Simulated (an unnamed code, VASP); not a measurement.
Hf in VASP and in the unnamed code

The input INCAR:

```
PREC     = Accurate       # precision mode
ENCUT    = 400            # plane-wave cutoff, eV
EDIFF    = 1E-6           # SCF threshold, eV
ISMEAR   = 1              # smearing method
SIGMA    = 0.1            # smearing width, eV
LREAL    = F              # projectors in reciprocal space
LASPH    = T              # aspherical terms in the spheres
NELM     = 120            # most SCF steps
ALGO     = Normal         # electronic algorithm
ISIF     = 2              # what is computed and relaxed
LWAVE    = F              # write WAVECAR
LCHARG   = F              # write CHGCAR
LDIPOL   = T            
IDIPOL   = 3            
DIPOL    = 0.5 0.5 0.432
NBANDS   = 72             # bands
GGA_COMPAT= F            
NELMDL   = -8
```

Contents of KPOINTS:

```
regular mesh
0
Gamma
  6 6 1
```

The input POSCAR:

```
Hf
1.0
    6.1111421849      2.1169617513      0.0000000000
   -4.8889137479      4.2339235026      0.0000000000
    0.0000000000      0.0000000000     21.6279581040
Hf
12
Direct
    0.3333333333      0.1666666667      0.3236551489
    0.3333333333      0.6666666667      0.3236551489
    0.8333333333      0.1666666667      0.3236551489
    0.8333333333      0.6666666667      0.3236551489
    0.1666666667      0.3333333333      0.4297437765
    0.1691706183      0.8411199968      0.4277801358
    0.6719493785      0.3308293817      0.4277801358
    0.6588800032      0.8280506215      0.4277801358
    0.3567456650      0.1900284579      0.5446528831
    0.3099715421      0.6667172071      0.5446528831
    0.8332827929      0.1432543350      0.5446528831
    0.8333333333      0.6666666667      0.5388258362
```

Input for the unnamed code:

```yaml
crystal:
  lattice:
    - [6.1111421849, 2.1169617513, 0.0]
    - [-4.8889137479, 4.2339235026, 0.0]
    - [0.0, 0.0, 21.627958104]
  atoms:
    - { symbol: Hf, position: [0.3333333333, 0.1666666667, 0.3236551489] }
    - { symbol: Hf, position: [0.3333333333, 0.6666666667, 0.3236551489] }
    - { symbol: Hf, position: [0.8333333333, 0.1666666667, 0.3236551489] }
    - { symbol: Hf, position: [0.8333333333, 0.6666666667, 0.3236551489] }
    - { symbol: Hf, position: [0.1666666667, 0.3333333333, 0.4297437765] }
    - { symbol: Hf, position: [0.1691706183, 0.8411199968, 0.4277801358] }
    - { symbol: Hf, position: [0.6719493785, 0.3308293817, 0.4277801358] }
    - { symbol: Hf, position: [0.6588800032, 0.8280506215, 0.4277801358] }
    - { symbol: Hf, position: [0.356745665, 0.1900284579, 0.5446528831] }
    - { symbol: Hf, position: [0.3099715421, 0.6667172071, 0.5446528831] }
    - { symbol: Hf, position: [0.8332827929, 0.143254335, 0.5446528831] }
    - { symbol: Hf, position: [0.8333333333, 0.6666666667, 0.5388258362] }
basis:
  ecutwfc: 420
kpoints:
  mp_grid: { grid: [6, 6, 1] }
hamiltonian:
  xc: lda
  pseudopotentials: { kind: paw, paw: { folder: soft_1 } }
scf:
  occupations: { method: methfessel_paxton, width: 0.1 }
  n_extra_bands: 14
  max_iter: 160
output:
  forces: true
  eigenvalues: true
  write_density: true
  write_potential: true
  elf: true
  volumetric_format: npy
efield:
  axis: 3
  dipole_correction: true
```

Alike in both runs: task single point; functional LDA; k mesh 6 × 6 × 1; occupations methfessel-paxton of order 1, width 0.1 eV; no spin polarisation.

|  | VASP | unnamed code |
| --- | --- | --- |
| version | VASP 6.6.1 | unnamed code |
| potentials or method | VASP PAW LDA potentials, release 64 (Hf_pv) | scalar-relativistic, plane waves, PAW |
| plane-wave cutoff (eV) | 400 | 420 |
| valence electrons in the cell | 120 | 312 |

```csv
,VASP,unnamed code,unnamed code less VASP
gap on the k mesh at the Fermi level (eV),none,none,-
rms of the force components (eV/Å),0.390,0.391,+0.0009
```

The unnamed code warns that its potentials were made for another functional, while VASP's fit it. LDA's correlation is that of Perdew and Zunger in VASP and of Perdew and Wang (1992) in the unnamed code. Atom by atom the forces differ by 0.004 eV/Å (rms over components). A gap of «none» marks a metal or a gap that the smearing closes. VASP's potentials hold 120 valence electrons a cell and the unnamed code's 312, so a difference there can come from the potentials and not from the codes. The unnamed code's warnings: xc potential rough in thin density.

Spin-orbit coupling is off throughout.

Run times:

|  | VASP | unnamed code |
| --- | --- | --- |
| wall time | not given | 26 s |
| run on | 1 core | 6 threads |
| processor | virtual AMD Turin | Intel Xeon Platinum 8375C (Ice Lake) |
| launch command | `mpirun -np 1 vasp_std > vasp.out` | `dft run input.yaml --threads 6 --pin off --max-ram 17408MiB --backend cpu --events-out ev --progress --plain --runs-dir out` |

Each run was timed once on a host shared with other jobs, which can slow it. A run may also have computed things that aren't shown. The unnamed code was a development build.
